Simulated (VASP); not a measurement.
The system is Sc.

```xyz
1
Lattice="-1.8421 1.8421 1.8421 1.8421 -1.8421 1.8421 1.8421 1.8421 -1.8421" Properties=species:S:1:pos:R:3 pbc="T T T"
Sc    0.0000    0.0000    0.0000
```

This isn't the form of Sc at room conditions, which is hcp.

| Item | Value |
| --- | --- |
| Program | VASP 6.6.1 |
| Task | relaxation of cell and atoms |
| Functional | revPBE |
| Potentials or basis | VASP PAW PBE potentials, release 64 (Sc_sv) |
| Cutoff | 500 eV |
| k mesh | 12 × 12 × 12 |
| Occupations | fermi-dirac, width 0.1 eV |
| Spin | no spin polarisation |

At the start: pressure 1.4 GPa; volume 25.00 Å³/atom.

**Question.** How do energy, volume and symmetry change on relaxing?

**Answer.** Over 3 steps the energy falls by 3.0 meV/atom and the volume is 25.68 Å³/atom (+2.7 %); space group Im-3m (No. 229, to 0.1 Å) before and after.

Step by step:
| step | energy change (eV) | largest force (eV/Å) | pressure (GPa) | volume (Å³) |
| --- | --- | --- | --- | --- |
| 1 | 0.0000 | 0.0000 | 1.41 | 25.00 |
| 2 | -0.0029 | 0.0000 | -0.24 | 25.81 |
| 3 | -0.0030 | 0.0000 | 0.00 | 25.68 |

Final structure:
```yaml
crystal:
  lattice:
    - [-1.85866, 1.85866, 1.85866]
    - [1.85866, -1.85866, 1.85866]
    - [1.85866, 1.85866, -1.85866]
  atoms:
    - { symbol: Sc, position: [0.00000, 0.00000, 0.00000] }
```

Caveat: the PAW data sets were made with another functional, which shifts forces and pressure a little.

Time and hardware: the revPBE cell relaxation behind this took 19 s (wall time) on one MPI rank of Intel Xeon Platinum 8259CL (Skylake/Cascade Lake). The command was `mpirun -np 1 vasp_std > vasp.out`. The host was shared with other jobs.
